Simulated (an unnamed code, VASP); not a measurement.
# GaP in VASP and in the unnamed code

INCAR

```
PREC = Accurate
ENCUT = 520
EDIFF = 1E-7
ISMEAR = 0
SIGMA = 0.05
LREAL = F
LASPH = T
NELM = 60
ALGO = Normal
ISIF = 2
LWAVE = F
LCHARG = F
GGA = PE
NBANDS = 26
```

The input KPOINTS:

```
Automatic mesh
0
Gamma
  9 9 9
```

File POSCAR:

```
GaP
1.0
    1.8707209386      1.0800612375      6.1978267683
   -1.8707209386      1.0800612375      6.1978267683
    0.0000000000     -2.1601224750      6.1978267683
Ga P
2 2
Direct
    0.4355841032      0.4355841032      0.4355841032
    0.5644158968      0.5644158968      0.5644158968
    0.0575077006      0.0575077006      0.0575077006
    0.9424922994      0.9424922994      0.9424922994
```

Input for the unnamed code:

```yaml
crystal:
  lattice:
    - [1.8707209386, 1.0800612375, 6.1978267683]
    - [-1.8707209386, 1.0800612375, 6.1978267683]
    - [0.0, -2.160122475, 6.1978267683]
  atoms:
    - { symbol: Ga, position: [0.4355841032, 0.4355841032, 0.4355841032] }
    - { symbol: Ga, position: [0.5644158968, 0.5644158968, 0.5644158968] }
    - { symbol: P, position: [0.0575077006, 0.0575077006, 0.0575077006] }
    - { symbol: P, position: [0.9424922994, 0.9424922994, 0.9424922994] }
basis:
  ecutwfc: 420
kpoints:
  mp_grid: { grid: [9, 9, 9] }
hamiltonian:
  xc: pbe
  pseudopotentials: { kind: paw, paw: { folder: soft_1 } }
scf:
  occupations: { method: gaussian, width: 0.05 }
output:
  forces: true
  stress: true
  eigenvalues: true
```

Alike in both runs: task single point; functional PBE; k mesh 9 × 9 × 9; occupations gaussian, width 0.05 eV; no spin polarisation.

```csv
,VASP,unnamed code
version,VASP 6.6.1,unnamed code
potentials or method,"VASP PAW PBE potentials, release 64 (Ga_d, P)","scalar-relativistic, plane waves, PAW"
plane-wave cutoff (eV),520,420
valence electrons in the cell,36,36
```

|  | VASP | unnamed code | unnamed code less VASP |
| --- | --- | --- | --- |
| gap on the k mesh at the Fermi level (eV) | 0.81 | 0.80 | -0.007 |
| least direct gap on the mesh (eV) | 1.35 | 1.35 | +0.004 |
| pressure (GPa) | 10.2 | 10.4 | +0.12 |
| traceless stress, the component that is largest in VASP (GPa) | 1.07 | 1.14 | +0.074 |
| rms of the force components (eV/Å) | 0.122 | 0.140 | +0.0178 |

Atom by atom the forces differ by 0.019 eV/Å (rms over components). The functional is the same, so the differences come from potentials, cutoffs and numerics.

Cost of the runs:

|  | VASP | unnamed code |
| --- | --- | --- |
| wall time | not given | 11 s |
| run on | 1 core | 1 thread |
| processor | AMD EPYC 9R45 (Zen 5) | Intel Xeon Platinum 8259CL (Skylake/Cascade Lake) |
| launch command | `mpirun -np 1 vasp_std > vasp.out` | `dft run input.yaml --threads 1 --pin off --max-ram 2048MiB --backend cpu --events-out ev --progress --plain --runs-dir out` |

Each time is that of a single run on a shared host, so it is rough. A run may also have computed things that aren't shown. The unnamed code was a development build.
